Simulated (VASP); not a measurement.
# GaP (F-43m) in VASP: notebook, part 2 of 2

VASP 6.6.1. The steps go on from the part before.

## (4) Vibrations by perturbation theory, PBEsol

This run uses another cell than the first one, of 18.91 Å³/atom, 1.140 times its volume.

The input, INCAR:

```
PREC = Accurate ; ENCUT = 520
EDIFF = 1E-8 ; ISMEAR = 0
SIGMA = 0.01 ; LREAL = False
LASPH = True ; NELM = 100
ALGO = Normal ; ISIF = 2
LWAVE = False ; LCHARG = False
GGA = PS ; IBRION = 8
NSW = 1 ; LEPSILON = True
```

The input, KPOINTS:

```
regular mesh
0
Gamma
  10 10 10
```

The input, POSCAR:

```
GaP
1.0
    0.0000000000      2.6641010230      2.6641010230
    2.6641010230      0.0000000000      2.6641010230
    2.6641010230      2.6641010230      0.0000000000
Ga P
1 1
Direct
    0.0000000000      0.0000000000      0.0000000000
    0.7500000000      0.7500000000      0.7500000000
```

Potentials or basis: VASP PAW PBE potentials, release 64 (Ga_d, P).

The run is started by

```sh
$ cat potpaw_PBE.64/Ga_d/POTCAR potpaw_PBE.64/P/POTCAR > POTCAR
$ mpirun -np 1 vasp_std > vasp.out
```

OUTCAR:

```text
PREC = Accurate
   ENCUT = 520
   EDIFF = 1E-8
   ISMEAR = 0
   LREAL = False
   LASPH = True
   NELM = 100
   ISIF = 2
   GGA = PS
   IBRION = 8
   NSW = 1
   LEPSILON = True

 ion  position               nearest neighbor table
   1  0.000  0.000  0.000-   2 2.31   2 2.31   2 2.31   2 2.31
   2  0.750  0.750  0.750-   1 2.31   1 2.31   1 2.31   1 2.31

  LATTYP: Found a face centered cubic cell.
 ALAT       =     5.3282020460

[... 711 lines left out ...]
      3.996152  3.996152  3.996152    -0.010609   -0.823476    0.119824
[... 21 lines left out ...]
   6 f/i=    0.002219 THz     0.013942 2PiTHz    0.074016 cm-1     0.009177 meV
             X         Y         Z           dx          dy          dz
      0.000000  0.000000  0.000000     0.695642   -0.411346    0.198645
      3.996152  3.996152  3.996152     0.463462   -0.274054    0.132345

--------------------------------------------------------------------------------------------------------

 MACROSCOPIC STATIC DIELECTRIC TENSOR IONIC CONTRIBUTION
 ------------------------------------------------------
           1.729735     0.000000    -0.000000
           0.000000     1.729735    -0.000000
          -0.000000    -0.000000     1.729735
 ------------------------------------------------------

 ELASTIC MODULI CONTR FROM IONIC RELAXATION (kBar)
 Direction    XX          YY          ZZ          XY          YZ          ZX
 --------------------------------------------------------------------------------
 XX          -0.0000      0.0000      0.0000     -0.0000      0.0000      0.0000
 YY           0.0000     -0.0000     -0.0000     -0.0000     -0.0000      0.0000
 ZZ           0.0000     -0.0000     -0.0000      0.0000     -0.0000      0.0000
 XY          -0.0000     -0.0000      0.0000   -357.7657      0.0000      0.0000
 YZ           0.0000     -0.0000     -0.0000      0.0000   -357.7657     -0.0000
 ZX           0.0000      0.0000      0.0000      0.0000     -0.0000   -357.7657
 --------------------------------------------------------------------------------

 PIEZOELECTRIC TENSOR IONIC CONTR  for field in x, y, z        (C/m^2)
          XX          YY          ZZ          XY          YZ          ZX
  --------------------------------------------------------------------------------
  x     0.00000    -0.00000    -0.00000     0.00000    -0.74022    -0.00000
  y     0.00000     0.00000     0.00000     0.00000    -0.00000    -0.74022
  z    -0.00000    -0.00000     0.00000    -0.74022     0.00000     0.00000
```

Run time: 21 min. Hardware: 1 thread of AMD EPYC 7R43 (Zen 3), shared host; peak memory 0.31 GiB.

Results:

| Quantity | Value |
| --- | --- |
| Electronic dielectric tensor (diagonal) | 10.46 |
| Born charges (mean of the diagonal) | Ga +2.04; P -2.04 e |
| Highest phonon frequency at Γ, LO-TO splitting left out | 383 cm⁻¹ |

Phonon frequencies in cm⁻¹ (negative: imaginary):
| q point | frequencies |
| --- | --- |
| (0.000, 0.000, 0.000) | 0 0 0 383 383 383 |

Electronic dielectric tensor:
```
10.46  0.00  0.00
 0.00 10.46  0.00
 0.00  0.00 10.46
```

Born effective charge tensors (e):
atom 1, Ga
```
2.04 0.00 0.00
0.00 2.04 0.00
0.00 0.00 2.04
```
atom 2, P
```
-2.04  0.00  0.00
 0.00 -2.04  0.00
 0.00  0.00 -2.04
```

Caveat: the cell wasn't relaxed at this level first, which shifts response properties; the PAW data sets were made with another functional, which shifts forces and pressure a little.

## (5) Vibrations by perturbation theory, PBEsol

This run uses another cell than the first one, of 14.83 Å³/atom, 0.894 times its volume.

The input, INCAR:

```
PREC = Accurate
ENCUT = 520
EDIFF = 1E-8
ISMEAR = 0
SIGMA = 0.01
LREAL = False
LASPH = True
NELM = 100
ALGO = Normal
ISIF = 2
LWAVE = False
LCHARG = False
GGA = PS
IBRION = 8
NSW = 1
LEPSILON = True
```

KPOINTS is that of step 4.

The input, POSCAR:

```
GaP
1.0
    0.0000000000      2.4566805482      2.4566805482
    2.4566805482      0.0000000000      2.4566805482
    2.4566805482      2.4566805482      0.0000000000
Ga P
1 1
Direct
    0.0000000000      0.0000000000      0.0000000000
    0.7500000000      0.7500000000      0.7500000000
```

Potentials or basis: VASP PAW PBE potentials, release 64 (Ga_d, P).

The run is started by

```sh
$ cat potpaw_PBE.64/Ga_d/POTCAR potpaw_PBE.64/P/POTCAR > POTCAR
$ mpirun -np 1 vasp_std > vasp.out
```

OUTCAR:

```text
PREC = Accurate
   ENCUT = 520
   EDIFF = 1E-8
   ISMEAR = 0
   LREAL = False
   LASPH = True
   NELM = 100
   ISIF = 2
   GGA = PS
   IBRION = 8
   NSW = 1
   LEPSILON = True

 ion  position               nearest neighbor table
   1  0.000  0.000  0.000-   2 2.13   2 2.13   2 2.13   2 2.13
   2  0.750  0.750  0.750-   1 2.13   1 2.13   1 2.13   1 2.13

  LATTYP: Found a face centered cubic cell.
 ALAT       =     4.9133610964

  Lattice vectors:

 A1 = (   0.0000000000,   2.4566805482,   2.4566805482)
 A2 = (   2.4566805482,   0.0000000000,   2.4566805482)
 A3 = (   2.4566805482,   2.4566805482,   0.0000000000)

Analysis of symmetry for initial positions (statically):
=====================================================================
 Subroutine PRICEL returns:
 Original cell was already a primitive cell.

 Routine SETGRP: Setting up the symmetry group for a
 face centered cubic supercell.

 Subroutine GETGRP returns: Found 24 space group operations
 (whereof 24 operations were pure point group operations)
 out of a pool of 48 trial point group operations.

The static configuration has the point symmetry T_d .

Analysis of symmetry for dynamics (positions and initial velocities):
=====================================================================
 Subroutine PRICEL returns:
 Original cell was already a primitive cell.

 Routine SETGRP: Setting up the symmetry group for a
 face centered cubic supercell.

 Subroutine GETGRP returns: Found 24 space group operations
 (whereof 24 operations were pure point group operations)
 out of a pool of 48 trial point group operations.

The dynamic configuration has the point symmetry T_d .

 Subroutine INISYM returns: Found 24 space group operations
 (whereof 24 operations are pure point group operations),
 and found     1 'primitive' translations

----------------------------------------------------------------------------------------

                                     Primitive cell

  volume of cell :      29.6535

  direct lattice vectors                    reciprocal lattice vectors
     0.000000000  2.456680548  2.456680548    -0.203526665  0.203526665  0.203526665
     2.456680548  0.000000000  2.456680548     0.203526665 -0.203526665  0.203526665
     2.456680548  2.456680548  0.000000000     0.203526665  0.203526665 -0.203526665

  length of vectors
     3.474270950  3.474270950  3.474270950     0.352518525  0.352518525  0.352518525

  position of ions in fractional coordinates (direct lattice)
     0.000000000  0.000000000  0.000000000
     0.750000000  0.750000000  0.750000000

  ion indices of the primitive-cell ions
   primitive index   ion index
                 1           1
[... 571 lines left out ...]
    -0.00051  0.64039  0.00000
     0.64039 -0.00051  0.00000
     0.00000  0.00000 -0.00048

--------------------------------------- Ionic step        4  -------------------------------------------

------------------------ aborting loop because EDIFF is reached ----------------------------------------

[... ionic steps 5 to 6 ...]

--------------------------------------- Ionic step        7  -------------------------------------------

 Free energy of the ion-electron system (eV)
  ---------------------------------------------------
  ---------------------------------------------------
  free energy    TOTEN  =        -0.04823284 eV

  energy without entropy =       -0.04823284

------------------------ aborting loop because EDIFF is reached ----------------------------------------

 INTERNAL STRAIN TENSOR  FOR ION    2  DIRECTION 1   (eV/Angst):
 -----------------------------------------------------------------------------
    -0.01416  0.00000  0.00000
     0.00000  0.00586 24.66092
     0.00000 24.66092  0.00586

 MACROSCOPIC STATIC DIELECTRIC TENSOR (including local field effects in DFT)
 ------------------------------------------------------
          10.158110    -0.000000    -0.000000
           0.000000    10.158110    -0.000000
           0.000000     0.000000    10.158110
 ------------------------------------------------------

 PIEZOELECTRIC TENSOR (including local field effects)  for field in x, y, z        (e  Angst)
          XX          YY          ZZ          XY          YZ          ZX
  --------------------------------------------------------------------------------
  x     0.00000    -0.00000     0.00000     0.00000     1.19286    -0.00000
  y     0.00000     0.00000    -0.00000     0.00000     0.00000     1.19286
  z    -0.00000     0.00000     0.00000     1.19286     0.00000     0.00000

 PIEZOELECTRIC TENSOR (including local field effects)  for field in x, y, z        (C/m^2)
          XX          YY          ZZ          XY          YZ          ZX
  --------------------------------------------------------------------------------
  x     0.00000    -0.00000     0.00000     0.00000     0.64450    -0.00000
  y     0.00000     0.00000    -0.00000     0.00000     0.00000     0.64450
  z    -0.00000     0.00000     0.00000     0.64450     0.00000     0.00000

 BORN EFFECTIVE CHARGES (including local field effects) (in |e|, cummulative output)
 ---------------------------------------------------------------------------------
 ion    1
    1     1.63833     0.00000     0.00000
    2     0.00000     1.63833     0.00000
    3     0.00000     0.00000     1.63833
 ion    2
    1    -1.63833     0.00000     0.00000
    2     0.00000    -1.63833     0.00000
    3     0.00000    -0.00000    -1.63833

 INTERNAL STRAIN TENSOR FOR ION    2 for displacements in x,y,z  (eV/Angst):
          X           Y           Z          XY          YZ          ZX
  --------------------------------------------------------------------------------
  x    -0.00000    -0.00000    -0.00000     0.00000    24.66092     0.00000
  y    -0.00000    -0.00000    -0.00000     0.00000     0.00000    24.66092
  z    -0.00000    -0.00000    -0.00000    24.66092     0.00000     0.00000

 SECOND DERIVATIVES (NOT SYMMETRIZED)
 ------------------------------------
               1X          1Y          1Z          2X          2Y          2Z
  1X   -20.477912    0.000000    0.000000   20.477912    0.000000    0.000000
  1Y     0.000000  -20.477912    0.000000    0.000000   20.477912    0.000000
  1Z     0.000000    0.000000  -20.477912    0.000000    0.000000   20.477912
  2X    20.453509    0.000000    0.000000  -20.453509    0.000000    0.000000
  2Y     0.000000   20.453509    0.000000    0.000000  -20.453509    0.000000
  2Z     0.000000    0.000000   20.453509    0.000000    0.000000  -20.453509

 Eigenvectors and eigenvalues of the dynamical matrix
 ----------------------------------------------------

   1 f  =   15.269890 THz    95.943551 2PiTHz  509.348716 cm-1    63.151164 meV
             X         Y         Z           dx          dy          dz
      0.000000  0.000000  0.000000     0.554842   -0.000000   -0.000000
      3.685021  3.685021  3.685021    -0.831955   -0.000000   -0.000000
[... 21 lines left out ...]
   6 f/i=    0.004202 THz     0.026405 2PiTHz    0.140179 cm-1     0.017380 meV
             X         Y         Z           dx          dy          dz
      0.000000  0.000000  0.000000    -0.106377    0.392899    0.725579
      3.685021  3.685021  3.685021    -0.070944    0.262030    0.483898

--------------------------------------------------------------------------------------------------------

 MACROSCOPIC STATIC DIELECTRIC TENSOR IONIC CONTRIBUTION
 ------------------------------------------------------
           0.800327     0.000000     0.000000
           0.000000     0.800327     0.000000
           0.000000     0.000000     0.800327
 ------------------------------------------------------

 ELASTIC MODULI CONTR FROM IONIC RELAXATION (kBar)
 Direction    XX          YY          ZZ          XY          YZ          ZX
 --------------------------------------------------------------------------------
 XX          -0.0000     -0.0000     -0.0000      0.0000      0.0000      0.0000
 YY          -0.0000     -0.0000     -0.0000      0.0000      0.0000     -0.0000
 ZZ          -0.0000     -0.0000     -0.0000      0.0000      0.0000      0.0000
 XY           0.0000      0.0000      0.0000  -1600.1777      0.0000      0.0000
 YZ           0.0000      0.0000      0.0000      0.0000  -1600.1777      0.0000
 ZX           0.0000     -0.0000      0.0000      0.0000      0.0000  -1600.1777
 --------------------------------------------------------------------------------

 PIEZOELECTRIC TENSOR IONIC CONTR  for field in x, y, z        (C/m^2)
          XX          YY          ZZ          XY          YZ          ZX
  --------------------------------------------------------------------------------
  x     0.00000     0.00000     0.00000     0.00000    -1.06485     0.00000
  y     0.00000    -0.00000     0.00000     0.00000     0.00000    -1.06485
  z     0.00000     0.00000     0.00000    -1.06485     0.00000    -0.00000
```

OSZICAR:

```text
N       E                     dE             d eps       ncg     rms          rms(c)
DAV:   1     0.786493222835E+02    0.78649E+02   -0.97832E+03  1302   0.227E+03
DAV:   2    -0.348337284861E+01   -0.82133E+02   -0.78424E+02  1345   0.336E+02
[... 201 lines left out ...]
RMM:   6    -0.482260793938E-01   -0.19911E-05   -0.23548E-06  8772   0.129E-02    0.415E-03
RMM:   7    -0.482321371533E-01   -0.60578E-05    0.51137E-06  8485   0.452E-03    0.159E-03
RMM:   8    -0.482328546980E-01   -0.71754E-06    0.25292E-07  8790   0.151E-03    0.130E-04
RMM:   9    -0.482327856269E-01    0.69071E-07    0.44279E-07  8829   0.510E-04    0.149E-04
RMM:  10    -0.482328350816E-01   -0.49455E-07   -0.55131E-08  8908   0.195E-04    0.540E-06
RMM:  11    -0.482328392069E-01   -0.41253E-08    0.46335E-08  8838   0.682E-05    0.202E-06
 Linear response finished
```

Wall time 9.8 min (1 thread of Intel Xeon 6975P-C, shared host); peak memory 0.31 GiB.

Results:

```
Electronic dielectric tensor (diagonal)                 : 10.16
Born charges (mean of the diagonal)                     : Ga +1.64; P -1.64 e
Highest phonon frequency at Γ, LO-TO splitting left out : 509 cm⁻¹
```

Phonon frequencies in cm⁻¹ (negative: imaginary):
```
              q point        frequencies
(0.000, 0.000, 0.000)  0 0 0 509 509 509
```

Electronic dielectric tensor:
```
10.16  0.00  0.00
 0.00 10.16  0.00
 0.00  0.00 10.16
```

Born effective charge tensors (e):
atom 1, Ga
```
1.64 0.00 0.00
0.00 1.64 0.00
0.00 0.00 1.64
```
atom 2, P
```
-1.64  0.00  0.00
 0.00 -1.64  0.00
 0.00  0.00 -1.64
```

Caveat: the cell wasn't relaxed at this level first, which shifts response properties; the PAW data sets were made with another functional, which shifts forces and pressure a little.

## (6) Elastic constants, PBEsol

This run uses another cell than the first one, of 18.58 Å³/atom, 1.121 times its volume.

The input, INCAR:

```
SYSTEM = GaP
  PREC = Accurate
  ENCUT = 600
  EDIFF = 1E-8
  ISMEAR = 0
  SIGMA = 0.01
  LREAL = .FALSE.
  LASPH = .TRUE.
  NELM = 80
  ALGO = Normal
  ISIF = 3
  LWAVE = .FALSE.
  LCHARG = .FALSE.
  GGA = PS
  IBRION = 6
  NFREE = 2
  POTIM = 0.015
  NSW = 1
```

The input, KPOINTS:

```
Automatic mesh
0
G
  10 10 10
  0 0 0
```

The input, POSCAR:

```
GaP
1.0
    0.0000000000      2.6485996613      2.6485996613
    2.6485996613      0.0000000000      2.6485996613
    2.6485996613      2.6485996613      0.0000000000
Ga P
1 1
Direct
    0.0000000000      0.0000000000      0.0000000000
    0.7500000000      0.7500000000      0.7500000000
```

Potentials or basis: VASP PAW PBE potentials, release 64 (Ga_d, P).

The run is started by

```sh
$ cat potpaw_PBE.64/Ga_d/POTCAR potpaw_PBE.64/P/POTCAR > POTCAR
$ mpirun -np 1 vasp_std > vasp.out
```

OUTCAR:

```text
SYSTEM = GaP
   PREC = Accurate
   ENCUT = 600
   EDIFF = 1E-8
   ISMEAR = 0
   LREAL = .FALSE.
   LASPH = .TRUE.
   NELM = 80
   ISIF = 3
   GGA = PS
   IBRION = 6
   NFREE = 2
   POTIM = 0.015
   NSW = 1

 ion  position               nearest neighbor table
   1  0.000  0.000  0.000-   2 2.29   2 2.29   2 2.29   2 2.29
   2  0.750  0.750  0.750-   1 2.29   1 2.29   1 2.29   1 2.29

  LATTYP: Found a face centered cubic cell.
 ALAT       =     5.2971993226

  Lattice vectors:

 A1 = (   0.0000000000,   2.6485996613,   2.6485996613)
 A2 = (   2.6485996613,   0.0000000000,   2.6485996613)
 A3 = (   2.6485996613,   2.6485996613,   0.0000000000)
[... 808 lines left out ...]
          X           Y           Z          XY          YZ          ZX
  --------------------------------------------------------------------------------
  x     0.00000     0.00000     0.00000     0.00000   -11.10505     0.00000
  y     0.00000     0.00000     0.00000     0.00000     0.00000   -11.10505
  z     0.00000     0.00000     0.00000   -11.10505     0.00000     0.00000

 INTERNAL STRAIN TENSOR FOR ION    2 for displacements in x,y,z  (eV/Angst):
          X           Y           Z          XY          YZ          ZX
  --------------------------------------------------------------------------------
  x     0.00000     0.00000     0.00000     0.00000    11.09965     0.00000
  y    -0.00000    -0.00000    -0.00000     0.00000     0.00000    11.09965
  z     0.00000     0.00000     0.00000    11.09965     0.00000     0.00000

 Eigenvectors and eigenvalues of the dynamical matrix
 ----------------------------------------------------

   1 f  =   11.726339 THz    73.678764 2PiTHz  391.148581 cm-1    48.496221 meV
             X         Y         Z           dx          dy          dz
      0.000000  0.000000  0.000000     0.000000    0.554903    0.000000
      3.972899  3.972899  3.972899     0.000000   -0.831915    0.000000
[... 21 lines left out ...]
   6 f/i=    0.004082 THz     0.025650 2PiTHz    0.136173 cm-1     0.016883 meV
             X         Y         Z           dx          dy          dz
      0.000000  0.000000  0.000000     0.000000    0.000000    0.831915
      3.972899  3.972899  3.972899     0.000000    0.000000    0.554903

--------------------------------------------------------------------------------------------------------

 ELASTIC MODULI CONTR FROM IONIC RELAXATION (kBar)
 Direction    XX          YY          ZZ          XY          YZ          ZX
 --------------------------------------------------------------------------------
 XX          -0.0000     -0.0000     -0.0000     -0.0000     -0.0000      0.0000
 YY          -0.0000     -0.0000     -0.0000     -0.0000     -0.0000      0.0000
 ZZ          -0.0000     -0.0000     -0.0000     -0.0000     -0.0000      0.0000
 XY          -0.0000     -0.0000     -0.0000   -440.3065     -0.0000     -0.0000
 YZ          -0.0000     -0.0000     -0.0000     -0.0000   -440.3065      0.0000
 ZX           0.0000      0.0000      0.0000     -0.0000      0.0000   -440.3065
 --------------------------------------------------------------------------------

 TOTAL ELASTIC MODULI (kBar)
 Direction    XX          YY          ZZ          XY          YZ          ZX
 --------------------------------------------------------------------------------
 XX        1596.5343    854.2251    854.2251     -0.0000     -0.0000      0.0000
 YY         854.2251   1596.5343    854.2251     -0.0000     -0.0000      0.0000
 ZZ         854.2251    854.2251   1596.5343     -0.0000     -0.0000      0.0000
 XY          -0.0000     -0.0000     -0.0000    726.3230     -0.0000     -0.0000
 YZ          -0.0000     -0.0000     -0.0000     -0.0000    726.3230      0.0000
 ZX           0.0000      0.0000      0.0000     -0.0000      0.0000    726.3230
 --------------------------------------------------------------------------------
```

Run time: 10 min. Hardware: 1 thread of AMD EPYC 9R45 (Zen 5), shared host; peak memory 0.38 GiB.

What came out:

```
Elastic constants C11, C12, C44                         : 168, 93, 73 GPa
Voigt bulk modulus                                      : 118 GPa
Highest phonon frequency at Γ, LO-TO splitting left out : 391 cm⁻¹
```

Phonon frequencies in cm⁻¹ (negative: imaginary):
```tsv
q point	frequencies
(0.000, 0.000, 0.000)	0 0 0 391 391 391
```

Elastic tensor in Voigt notation (GPa, in the Cartesian axes of the cell as first typed):
```
168  93  93   0   0   0
 93 168  93   0   0   0
 93  93 168   0   0   0
  0   0   0  73   0   0
  0   0   0   0  73   0
  0   0   0   0   0  73
```

Clamped-ion elastic tensor (GPa):
```
168  93  93   0   0   0
 93 168  93   0   0   0
 93  93 168   0   0   0
  0   0   0 117   0   0
  0   0   0   0 117   0
  0   0   0   0   0 117
```

Note on the elastic constants: the cell is under a pressure of 7.9 GPa, the mean of the first three numbers on the first "in kB" line of OUTCAR. With IBRION = 6, VASP's tables follow a convention in which the nine constants of the upper-left block (C11, C12, …, C33) lack the cell's pressure, while stability, moduli and sound speeds follow from the slopes of stress against strain, which include it. So 7.9 GPa was added to those nine, and the others, such as C44, are unchanged. That makes C11 168 GPa in place of 160, and the Voigt bulk modulus 118 GPa in place of 110. The table in the OUTCAR excerpt is as VASP printed it.

Caveat: the cell is under stress, which shifts elastic constants; the PAW data sets were made with another functional, which shifts forces and pressure a little.
